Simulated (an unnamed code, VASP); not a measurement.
Two plane-wave programs on Cd

INCAR

```
ALGO = Normal ; EDIFF = 1E-6
ENCUT = 630 ; GGA_COMPAT = F
ISIF = 2 ; ISMEAR = 0
LASPH = T ; LCHARG = T
LELF = T ; LREAL = F
LVHAR = T ; LWAVE = F
NBANDS = 27 ; NELM = 120
PREC = Accurate ; SIGMA = 0.1
```

File KPOINTS:

```
k-points
0
Gamma
  18 18 8
```

The input POSCAR:

```
Cd
1.0
    2.8862891505      0.0000000000      0.0000000000
   -1.4431445752      2.4995997270      0.0000000000
    0.0000000000      0.0000000000      5.4430534380
Cd
2
Direct
    0.3333333333      0.6666666667      0.2500000000
    0.6666666667      0.3333333333      0.7500000000
```

Input for the unnamed code:

```yaml
crystal:
  lattice:
    - [2.8862891505, 0.0, 0.0]
    - [-1.4431445752, 2.499599727, 0.0]
    - [0.0, 0.0, 5.443053438]
  atoms:
    - { symbol: Cd, position: [0.3333333333, 0.6666666667, 0.25] }
    - { symbol: Cd, position: [0.6666666667, 0.3333333333, 0.75] }
basis:
  ecutwfc: 420
kpoints:
  mp_grid: { grid: [18, 18, 8] }
hamiltonian:
  xc: lda
scf:
  occupations: { method: gaussian, width: 0.1 }
output:
  forces: true
  stress: true
  eigenvalues: true
  populations: true
```

Alike in both runs: task single point; functional LDA; k mesh 18 × 18 × 8; occupations gaussian, width 0.1 eV; no spin polarisation.

```csv
,VASP,unnamed code
version,VASP 6.6.1,unnamed code
potentials or method,"VASP PAW LDA potentials, release 64 (Cd_sv_GW)","scalar-relativistic, plane waves, PAW"
plane-wave cutoff (eV),630,420
valence electrons in the cell,40,40
```

The unnamed code gave:

* gap on the k mesh at the Fermi level (eV): none
* pressure (GPa): 1.6
* traceless stress, the component that is largest in VASP (GPa): -0.16

Which values does VASP return?

gap on the k mesh at the Fermi level (eV): none; pressure (GPa): 1.5; traceless stress, the component that is largest in VASP (GPa): -0.27.

LDA's correlation is that of Perdew and Zunger in VASP and of Perdew and Wang (1992) in the unnamed code. A gap of «none» marks a metal or a gap that the smearing closes.

Cost of the runs:

- unnamed code: 16 s of wall time on 1 thread (processor not recorded), started by `dft run input.yaml --threads 1 --pin off --max-ram 1331MiB --backend cpu --events-out ev --progress --plain --runs-dir out`.

Each run was timed once on a shared host, so it is rough. A time includes anything else that the run computed. The unnamed code was a development build.
